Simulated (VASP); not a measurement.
# Zn3Se4 (Amm2) in VASP: further runs

The runs below take Zn3Se4 through single point, with PBE.

All numbers are computed with VASP 6.6.1; they aren't measurements. Logs are shortened: lines on timing, memory, paths and dates and some standing lists are left out, and cuts for length are marked.

**1. The cell of the first run**

Symmetry: Amm2, No. 38, orthorhombic system. The conventional cell has a = 4.054 Å, b = 8.107 Å, c = 11.466 Å, α = 90.00°, β = 90.00°, γ = 90.00°. Within 3.3 Å of Se (site symmetry mm2) lie 4 Zn at 2.51 to 2.53 Å. Se (site symmetry m) has 3 Zn at 2.47 to 2.48 Å within 3.3 Å. Se (site symmetry mm2) has 2 Zn at 2.43 Å within 3.2 Å. Within 3.2 Å of Zn (site symmetry m) lie 4 Se at 2.43 to 2.53 Å. Within 3.3 Å of Zn (site symmetry mm2) lie 4 Se at 2.47 to 2.51 Å.

**2. Single point, PBE (atoms taken out, then relaxed in part)**

INCAR

```
PREC     = Accurate       # precision mode
ENCUT    = 400            # plane-wave cutoff, eV
EDIFF    = 1E-6           # SCF threshold, eV
ISMEAR   = 0              # smearing method
SIGMA    = 0.05           # smearing width, eV
LREAL    = F              # projectors in reciprocal space
LASPH    = T              # aspherical terms in the spheres
NELM     = 120            # most SCF steps
ALGO     = Normal         # electronic algorithm
ISIF     = 2              # what is computed and relaxed
LWAVE    = F              # write WAVECAR
LCHARG   = F              # write CHGCAR
GGA      = PE             # functional
NBANDS   = 39             # bands
GGA_COMPAT= F
```

KPOINTS

```
Automatic mesh
0
Gamma
  4 4 4
```

POSCAR

```
Zn3Se4
1.0
    0.0000000000      5.7328569532      5.7328569532
    5.7328569532      0.0000000000      5.7328569532
    2.8664284766      2.8664284766      0.0000000000
Se Zn
4 3
Direct
    0.3749779850      0.3749779850      0.7500440301
    0.3722548629      0.8776477938      0.7500973433
    0.8776477938      0.3722548629      0.7500973433
    0.8729914268      0.8729914268      0.7540171463
   -0.0072732348      0.5052570806      0.0020161542
    0.5052570806     -0.0072732348      0.0020161542
    0.5041440857      0.5041440857     -0.0082881713
```

Potentials or basis: VASP PAW PBE potentials, release 64 (Se, Zn).

Run with:

```sh
$ cat potpaw_PBE.64/Se/POTCAR potpaw_PBE.64/Zn/POTCAR > POTCAR
$ mpirun -np 1 vasp_std > vasp.out
```

OUTCAR:

```text
PREC = Accurate
   ENCUT = 400
   EDIFF = 1E-6
   ISMEAR = 0
   LREAL = F
   LASPH = T
   NELM = 120
   ISIF = 2
   GGA = PE

 ion  position               nearest neighbor table
   1  0.375  0.375  0.750-   7 2.51   7 2.51   5 2.53   6 2.53
   2  0.372  0.878  0.750-   7 2.47   6 2.48   6 2.48
   3  0.878  0.372  0.750-   7 2.47   5 2.48   5 2.48
   4  0.873  0.873  0.754-   5 2.43   6 2.43
   5  0.993  0.505  0.002-   4 2.43   3 2.48   3 2.48   1 2.53
   6  0.505  0.993  0.002-   4 2.43   2 2.48   2 2.48   1 2.53
   7  0.504  0.504  0.992-   2 2.47   3 2.47   1 2.51   1 2.51

  LATTYP: Found a base centered orthorhombic cell.
 ALAT       =     8.1074840544
 B/A-ratio  =     1.4142135624
 C/A-ratio  =     0.5000000000

  Lattice vectors:

 A1 = (  -2.8664284766,   2.8664284766,  -5.7328569532)
 A2 = (  -2.8664284766,   2.8664284766,   5.7328569532)
 A3 = (   2.8664284766,   2.8664284766,   0.0000000000)

Analysis of symmetry for initial positions (statically):
=====================================================================
 Subroutine PRICEL returns:
 Original cell was already a primitive cell.

 Routine SETGRP: Setting up the symmetry group for a
 base centered orthorhombic supercell.

 Subroutine GETGRP returns: Found  4 space group operations
 (whereof  4 operations were pure point group operations)
 out of a pool of  8 trial point group operations.

The static configuration has the point symmetry C_2v.

Analysis of symmetry for dynamics (positions and initial velocities):
=====================================================================
 Subroutine PRICEL returns:
 Original cell was already a primitive cell.

 Routine SETGRP: Setting up the symmetry group for a
 base centered orthorhombic supercell.

 Subroutine GETGRP returns: Found  4 space group operations
 (whereof  4 operations were pure point group operations)
 out of a pool of  8 trial point group operations.

The dynamic configuration has the point symmetry C_2v.

 Subroutine INISYM returns: Found  4 space group operations
 (whereof  4 operations are pure point group operations),
 and found     1 'primitive' translations

----------------------------------------------------------------------------------------

                                     Primitive cell

  volume of cell :     188.4141

[... 95 lines left out ...]
   LREAL  =      F    real-space projection
   EDIFFG = 0.1E-04   stopping-criterion for IOM
   NSW    =      0    number of steps for IOM
   IBRION =     -1    ionic relax: 0-MD 1-quasi-New 2-CG
   NFREE  =      0    steps in history (QN), initial steepest desc. (CG)
   ISIF   =      2    stress and relaxation
   ISYM   =      2    0-nonsym 1-usesym 2-fastsym
   POTIM  = 0.5000    time-step for ionic-motion
   TEBEG  =    0.0;   TEEND  =   0.0 temperature during run
   PSTRESS=    0.0 pullay stress
   NELECT =      60.0000    total number of electrons
   NUPDOWN=      -1.0000    fix difference up-down
   EMIN   =  10.00;   EMAX   =-10.00  energy-range for DOS
   EFERMI =   0.00;   METHOD = LEGACY
   ISMEAR =     0;   SIGMA  =   0.05  broadening in eV -4-tet -1-fermi 0-gaus
   EFERMI_NEDOS =   21; number of points for ismear=-14 and -15
   IALGO  =     38    algorithm
   IMIX   =      4    mixing-type and parameters
     AMIX     =   0.40;   BMIX     =  1.00
     AMIX_MAG =   1.60;   BMIX_MAG =  1.00
  volume/ion in A,a.u.               =      26.92       181.64
  Fermi-wavevector in a.u.,A,eV,Ry     =   1.117946  2.112612 17.004604  1.249803
  Thomas-Fermi vector in A             =   2.254573
   LORBIT       =      0    0 simple, 1 ext, 2 COOP (PROOUT), +10 PAW based schemes
   GGA     = PE    functional components
   LHFCALC =     F    Hartree Fock is set to
   AEXX    =    0.0000 exact exchange contribution
   IVDW    =     0    specifies the selected vdW correction
   LEPSILON=     F    determine dielectric tensor
   LRPA    =     F    only Hartree local field effects (RPA)
 non-spin polarized calculation
 Gauss-broadening in eV      SIGMA  =   0.05
  energy-cutoff  :      400.00
  volume of cell :      188.41
 maximum number of plane-waves:      3453
 NGX is ok and might be reduce to    54
   NGX = 27   NGY = 27   NGZ = 13

 number of electron      60.0000003 magnetization

 Free energy of the ion-electron system (eV)
  ---------------------------------------------------
  ext. energy  EPLUGINS =         0.00000000
  ---------------------------------------------------
  free energy    TOTEN  =       -19.70743832 eV

  energy without entropy =      -19.69524731  energy(sigma->0) =      -19.70134281

 E-fermi :   0.3046     XC(G=0):  -8.6251

 val. band max:        0.3012914774   @ k =   0.5000   0.2500   0.0000
 cond. band min:       0.3049231669   @ k =  -0.2500   0.2500   0.2500
 fundamental gap:      0.0036316895
 Fermi energy:         0.3045756565

 k-point     1 :       0.0000    0.0000    0.0000
  band No.  band energies     occupation
      1     -12.2328      2.00000
      2     -11.5621      2.00000
      3     -11.5119      2.00000
      4     -11.2825      2.00000
      5      -5.8624      2.00000
      6      -5.8513      2.00000
[... 871 lines left out ...]
     38       7.3309      0.00000
     39       7.5545      0.00000

------------------------ aborting loop because EDIFF is reached ----------------------------------------

  FORCE on cell =-STRESS in cart. coord.  units (eV):
  Direction    XX          YY          ZZ          XY          YZ          ZX
  --------------------------------------------------------------------------------------
  -------------------------------------------------------------------------------------
  Total       -2.5974102     -2.5974102     -1.9581119     -0.0031975      0.0000000     -0.0000000
  in kB      -22.0870544    -22.0870544    -16.6507876     -0.0271902      0.0000000     -0.0000000
  external PRESSURE =     -20.2749655 kB  Pullay stress =       0.0000000 kB

 VOLUME and BASIS-vectors are now :
 -----------------------------------------------------------------------------
  energy-cutoff  :      400.00
  volume of cell :      188.41
      direct lattice vectors                 reciprocal lattice vectors
     0.000000000  5.732856953  5.732856953    -0.087216549  0.087216549  0.087216549
     5.732856953  0.000000000  5.732856953     0.087216549 -0.087216549  0.087216549
     2.866428477  2.866428477  0.000000000     0.174433098  0.174433098 -0.174433098

 POSITION                                       TOTAL-FORCE (eV/Angst)
 -----------------------------------------------------------------------------------
      4.29964      4.29964      4.29939         0.000000      0.000000     -0.022035
      7.18153      4.28418      7.16551         0.020312     -0.020312      0.000675
      4.28418      7.18153      7.16551        -0.020312      0.020312      0.000675
      7.16607      7.16607     10.00947        -0.000000     -0.000000      0.039755
      2.90235      5.69694      8.58773        -0.005638      0.005638     -0.007748
      5.69694      2.90235      8.58773         0.005638     -0.005638     -0.007748
      5.73286      5.73286      5.78037        -0.000000     -0.000000     -0.003575
 -----------------------------------------------------------------------------------
    total drift:                                0.000106      0.000106     -0.000387

  FREE ENERGIE OF THE ION-ELECTRON SYSTEM (eV)
  ---------------------------------------------------
  free  energy   TOTEN  =       -19.7074383173 eV

  energy  without entropy=      -19.6952473106  energy(sigma->0) =      -19.70134281
```

OSZICAR:

```text
N       E                     dE             d eps       ncg     rms          rms(c)
DAV:   1     0.394004895484E+03    0.39400E+03   -0.22976E+04  1638   0.134E+03
DAV:   2     0.232967706100E+02   -0.37071E+03   -0.35750E+03  1744   0.326E+02
DAV:   3    -0.192755239197E+02   -0.42572E+02   -0.41998E+02  1923   0.114E+02
DAV:   4    -0.205149592892E+02   -0.12394E+01   -0.12332E+01  1943   0.200E+01
DAV:   5    -0.205273368616E+02   -0.12378E-01   -0.12376E-01  1945   0.183E+00    0.754E+00
DAV:   6    -0.197234681040E+02    0.80387E+00   -0.27335E+00  2128   0.341E+01    0.619E+00
DAV:   7    -0.197083582467E+02    0.15110E-01   -0.10299E+00  1905   0.788E+00    0.296E+00
DAV:   8    -0.197175769892E+02   -0.92187E-02   -0.22387E-01  2058   0.675E+00    0.981E-01
DAV:   9    -0.197074638561E+02    0.10113E-01   -0.11518E-01  2152   0.345E+00    0.432E-01
DAV:  10    -0.197069299311E+02    0.53392E-03   -0.16962E-02  1852   0.174E+00    0.151E-01
DAV:  11    -0.197072464540E+02   -0.31652E-03   -0.50935E-03  1959   0.120E+00    0.920E-02
DAV:  12    -0.197073354923E+02   -0.89038E-04   -0.58249E-04  2023   0.255E-01    0.515E-02
DAV:  13    -0.197074290645E+02   -0.93572E-04   -0.19181E-04  1848   0.104E-01    0.151E-02
DAV:  14    -0.197074359453E+02   -0.68808E-05   -0.40103E-05  1977   0.880E-02    0.551E-03
DAV:  15    -0.197074379550E+02   -0.20096E-05   -0.68342E-06  1904   0.250E-02    0.441E-03
DAV:  16    -0.197074383173E+02   -0.36237E-06   -0.11628E-06  1319   0.213E-02
   1 F= -.19707438E+02 E0= -.19701343E+02  d E =-.121910E-01
```

stdout:

```text
POSCAR found type information on POSCAR SeZn
 POSCAR found :  2 types and       7 ions
 scaLAPACK will be used
 LDA part: xc-table for (Slater+PW92), standard interpolation
 POSCAR, INCAR and KPOINTS ok, starting setup
 FFT: planning ... GRIDC
 FFT: planning ... GRID_SOFT
 FFT: planning ... GRID
 WAVECAR not read
 entering main loop
```

Wall time 74 s (1 thread of AMD EPYC 9R45 (Zen 5), shared host); peak memory 0.27 GiB.

Results:

* Free energy: -19.7074 eV
* Pressure: -2.0 GPa
* Largest force: 0.040 eV/Å
* Band gap on the k mesh: zero (bands 30 and 31 overlap by 0.72 eV)

Forces in eV/Å, atoms in the order of the input:
```
Se   0.000  0.000 -0.022
Se   0.020 -0.020  0.001
Se  -0.020  0.020  0.001
Se   0.000  0.000  0.040
Zn  -0.006  0.006 -0.008
Zn   0.006 -0.006 -0.008
Zn   0.000  0.000 -0.004
```

Stress tensor (GPa, compression positive):
```
-2.21  0.00  0.00
 0.00 -2.21  0.00
 0.00  0.00 -1.67
```

Caveat: the k points lie up to 0.39 Å⁻¹ apart, too coarse for converged energies and pressures of a metal; the cell differs from its parent crystal (atoms taken out, then relaxed in part); semilocal functionals underestimate gaps, and a narrow one can read as zero.

**3. Single point, PBE (atoms taken out, then relaxed in part)**

INCAR

```
  ALGO = Normal
  EDIFF = 1E-6
  ENCUT = 400
  GGA = PE
  GGA_COMPAT = False
  ISIF = 2
  ISMEAR = 0
  LASPH = True
  LCHARG = True
  LELF = True
  LREAL = False
  LVHAR = True
  LWAVE = False
  NBANDS = 39
  NELM = 120
  PREC = Accurate
  SIGMA = 0.05
```

KPOINTS

```
k-points
0
Gamma
  4 4 4
```

POSCAR

```
Zn3Se4
1.0
    0.0000000000      5.7328569532      5.7328569532
    5.7328569532      0.0000000000      5.7328569532
    2.8664284766      2.8664284766      0.0000000000
Se Zn
4 3
Direct
    0.3722549548      0.3776477345      0.7500973106
    0.3749780085      0.8749780085      0.7500439831
    0.8729913596      0.3729913596      0.7540172808
    0.8776477345      0.8722549548      0.7500973106
   -0.0072732262      0.0052570835      0.0020161428
    0.5041440853      0.0041440853     -0.0082881706
    0.5052570835      0.4927267738      0.0020161428
```

Potentials or basis: VASP PAW PBE potentials, release 64 (Se, Zn).

Run with:

```sh
$ cat potpaw_PBE.64/Se/POTCAR potpaw_PBE.64/Zn/POTCAR > POTCAR
$ mpirun -np 1 vasp_std > vasp.out
```

It took 77 s on 1 thread of AMD EPYC 9R45 (Zen 5), shared host; peak memory 0.27 GiB.

It converged, with:

```yaml
Free_energy: -19.7074 eV
Pressure: -2.0 GPa
Largest_force: 0.040 eV/Å
Band_gap_on_the_k_mesh: zero (bands 30 and 31 overlap by 0.72 eV)
```

Forces on the atoms (eV/Å):
```
Se   0.020 -0.020  0.001
Se   0.000  0.000 -0.022
Se   0.000  0.000  0.040
Se  -0.020  0.020  0.001
Zn  -0.006  0.006 -0.008
Zn   0.000  0.000 -0.004
Zn   0.006 -0.006 -0.008
```

Stress tensor (GPa, compression positive):
```
-2.21  0.00  0.00
 0.00 -2.21  0.00
 0.00  0.00 -1.67
```

Levels at points of the mesh, in eV from the Fermi level:
```csv
k point,band 28,band 29,band 30,band 31,band 32,band 33
"(0.00, 0.00, 0.00)",-0.11,0.46,0.48,0.52,1.95,3.09
"(0.50, 0.00, 0.00)",-0.14,-0.12,0.26,0.38,3.05,3.79
"(0.50, 0.50, 0.00)",-0.70,-0.53,-0.16,0.26,4.19,4.33
"(0.00, 0.00, 0.50)",-0.51,-0.26,0.02,0.03,2.94,3.37
"(0.50, 0.00, 0.50)",-1.16,-0.82,-0.71,-0.22,4.09,4.16
"(0.50, 0.50, 0.50)",-1.19,-1.04,-0.55,0.01,4.40,5.16
```

Caveat: the k points lie up to 0.39 Å⁻¹ apart, too coarse for converged energies and pressures of a metal; the cell differs from its parent crystal (atoms taken out, then relaxed in part); semilocal functionals underestimate gaps, and a narrow one can read as zero.

**4. Single point, PBE (atoms taken out)**

INCAR

```
PREC     = Accurate       # precision mode
ENCUT    = 400            # plane-wave cutoff, eV
EDIFF    = 1E-6           # SCF threshold, eV
ISMEAR   = 0              # smearing method
SIGMA    = 0.05           # smearing width, eV
LREAL    = F              # projectors in reciprocal space
LASPH    = T              # aspherical terms in the spheres
NELM     = 120            # most SCF steps
ALGO     = Normal         # electronic algorithm
ISIF     = 2              # what is computed and relaxed
LWAVE    = F              # write WAVECAR
LCHARG   = F              # write CHGCAR
GGA      = PE             # functional
NBANDS   = 39             # bands
GGA_COMPAT= F
```

KPOINTS

```
regular mesh
0
Gamma
  4 4 4
```

POSCAR

```
Zn3Se4
1.0
    0.0000000000      5.7328569532      5.7328569532
    5.7328569532      0.0000000000      5.7328569532
    2.8664284766      2.8664284766      0.0000000000
Se Zn
4 3
Direct
    0.3749779591      0.3749779591      0.7500441813
    0.3722547968      0.8776478362      0.7500973834
    0.8776478362      0.3722547968      0.7500973834
    0.8729914318      0.8729914318      0.7540170695
   -0.0072732497      0.5052570688      0.0020162722
    0.5052570688     -0.0072732497      0.0020162722
    0.5041440984      0.5041440984     -0.0082883631
```

Run with:

```sh
$ cat potpaw_PBE.64/Se/POTCAR potpaw_PBE.64/Zn/POTCAR > POTCAR
$ mpirun -np 1 vasp_std > vasp.out
```

It took 74 s on 1 thread of AMD EPYC 9R45 (Zen 5), shared host; peak memory 0.27 GiB.

The run converged. Its results:

- Free energy: -19.7074 eV
- Pressure: -2.0 GPa
- Largest force: 0.040 eV/Å
- Band gap on the k mesh: zero (bands 30 and 31 overlap by 0.72 eV)

Forces in eV/Å, atoms in the order of the input:
```
Se   0.000  0.000 -0.022
Se   0.020 -0.020  0.001
Se  -0.020  0.020  0.001
Se   0.000  0.000  0.040
Zn  -0.006  0.006 -0.008
Zn   0.006 -0.006 -0.008
Zn   0.000  0.000 -0.004
```

Stress tensor (GPa, compression positive):
```
-2.21  0.00  0.00
 0.00 -2.21  0.00
 0.00  0.00 -1.67
```

Levels at points of the mesh, in eV from the Fermi level:
```tsv
k point	band 26	band 27	band 28	band 29	band 30	band 31	band 32	band 33	band 34	band 35
(0.00, 0.00, 0.00)	-0.31	-0.26	-0.11	0.46	0.48	0.52	1.95	3.09	3.55	3.93
(0.50, 0.00, 0.00)	-0.84	-0.80	-0.14	-0.12	0.26	0.38	3.05	3.79	4.13	5.85
(0.50, 0.50, 0.00)	-0.88	-0.87	-0.70	-0.53	-0.16	0.26	4.19	4.33	4.40	4.54
(0.00, 0.00, 0.50)	-1.41	-1.21	-0.51	-0.26	0.02	0.03	2.94	3.37	4.02	4.02
(0.50, 0.00, 0.50)	-1.70	-1.17	-1.16	-0.82	-0.71	-0.22	4.09	4.16	4.79	5.91
(0.50, 0.50, 0.50)	-1.84	-1.55	-1.19	-1.04	-0.55	0.01	4.40	5.16	5.83	6.01
```

Caveat: the k points lie up to 0.39 Å⁻¹ apart, too coarse for converged energies and pressures of a metal; the cell differs from its parent crystal (atoms taken out); semilocal functionals underestimate gaps, and a narrow one can read as zero.

**5. Single point, PBE (atoms taken out)**

INCAR

```
SYSTEM = Zn3Se4
  ALGO = Normal
  EDIFF = 1E-6
  ENCUT = 400
  GGA = PE
  GGA_COMPAT = .False.
  ISIF = 2
  ISMEAR = 0
  LASPH = .True.
  LCHARG = .False.
  LREAL = .False.
  LWAVE = .False.
  NBANDS = 39
  NELM = 120
  PREC = Accurate
  SIGMA = 0.05
```

KPOINTS

```
k-points
0
Gamma
  4 4 4
  0 0 0
```

POSCAR

```
Zn3Se4
1.0
    0.0000000000      5.7328569532      5.7328569532
    5.7328569532      0.0000000000      5.7328569532
    2.8664284766      2.8664284766      0.0000000000
Se Zn
4 3
Direct
    0.3722549712      0.3776477449      0.7500973834
    0.3749780463      0.8749779632      0.7500440069
    0.8729913446      0.3729914277      0.7540172440
    0.8776477489      0.8722549753      0.7500972090
   -0.0072731625      0.0052570647      0.0020160977
    0.5041440984      0.0041440071     -0.0082880142
    0.5052571560      0.4927267544      0.0020160977
```

Run with:

```sh
$ cat potpaw_PBE.64/Se/POTCAR potpaw_PBE.64/Zn/POTCAR > POTCAR
$ mpirun -np 1 vasp_std > vasp.out
```

Wall time 76 s (1 thread of AMD EPYC 9R45 (Zen 5), shared host); peak memory 0.27 GiB.

It converged, with:

- Free energy: -19.7074 eV
- Pressure: -2.0 GPa
- Largest force: 0.040 eV/Å
- Band gap on the k mesh: zero (bands 30 and 31 overlap by 0.72 eV)

Forces on the atoms (eV/Å):
```
Se   0.020 -0.020  0.001
Se   0.000  0.000 -0.022
Se   0.000  0.000  0.040
Se  -0.020  0.020  0.001
Zn  -0.006  0.006 -0.008
Zn   0.000  0.000 -0.004
Zn   0.006 -0.006 -0.008
```

Stress tensor (GPa, compression positive):
```
-2.21  0.00  0.00
 0.00 -2.21  0.00
 0.00  0.00 -1.67
```

Levels at points of the mesh, in eV from the Fermi level:
```csv
k point,band 26,band 27,band 28,band 29,band 30,band 31,band 32,band 33,band 34,band 35
"(0.00, 0.00, 0.00)",-0.31,-0.26,-0.11,0.46,0.48,0.52,1.95,3.09,3.55,3.93
"(0.50, 0.00, 0.00)",-0.84,-0.80,-0.14,-0.12,0.26,0.38,3.05,3.79,4.13,5.85
"(0.50, 0.50, 0.00)",-0.88,-0.87,-0.70,-0.53,-0.16,0.26,4.19,4.33,4.40,4.54
"(0.00, 0.00, 0.50)",-1.41,-1.21,-0.51,-0.26,0.02,0.03,2.94,3.37,4.02,4.02
"(0.50, 0.00, 0.50)",-1.70,-1.17,-1.16,-0.82,-0.71,-0.22,4.09,4.16,4.79,5.91
"(0.50, 0.50, 0.50)",-1.84,-1.55,-1.19,-1.04,-0.55,0.01,4.40,5.16,5.83,6.01
```

Caveat: the k points lie up to 0.39 Å⁻¹ apart, too coarse for converged energies and pressures of a metal; the cell differs from its parent crystal (atoms taken out); semilocal functionals underestimate gaps, and a narrow one can read as zero.
